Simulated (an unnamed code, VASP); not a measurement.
**MoSeS in VASP and in the unnamed code**

```
S Mo Se
1.0
     3.18132    0.00000    0.00000
    -1.59066    2.75511    0.00000
     0.00000    0.00000   24.91308
S Mo Se
1 1 1
Direct
  0.66667 0.33333 0.55502
  0.33333 0.66667 0.62025
  0.66667 0.33333 0.68796
```

Alike in both runs: task single point; functional LDA; k mesh 12 × 12 × 1; occupations gaussian, width 0.04 eV; no spin polarisation.

|  | VASP | unnamed code |
| --- | --- | --- |
| version | VASP 6.6.1 | unnamed code |
| potentials or method | VASP PAW LDA potentials, release 64 (S, Mo_sv, Se), cutoff 400 eV | scalar-relativistic, plane waves, PAW |
| valence electrons in the cell | 26 | 36 |

|  | VASP | unnamed code | unnamed code less VASP |
| --- | --- | --- | --- |
| gap on the k mesh at the Fermi level (eV) | 1.59 | 1.59 | -0.005 |
| least direct gap on the mesh (eV) | 1.83 | 1.82 | -0.004 |
| rms of the force components (eV/Å) | 0.752 | 0.743 | -0.0085 |

LDA's correlation is that of Perdew and Zunger in VASP and of Perdew and Wang (1992) in the unnamed code. Atom by atom the forces differ by 0.035 eV/Å (rms over components). VASP's potentials hold 26 valence electrons a cell and the unnamed code's 36, so a difference there can come from the potentials and not from the codes. The unnamed code's warnings: xc potential rough in thin density.

Cost of the runs:

- unnamed code: 1.7 s of wall time on 4 threads of an AMD EPYC 9R45 (Zen 5), started by `dft run input.yaml --threads 4 --pin off --max-ram 10240MiB --backend cpu --events-out ev --progress --plain --runs-dir out`.

Each time is that of a single run on a host shared with other jobs, which can slow it. A time includes anything else that the run computed. The unnamed code was a development build. These times show the scale of the cost.
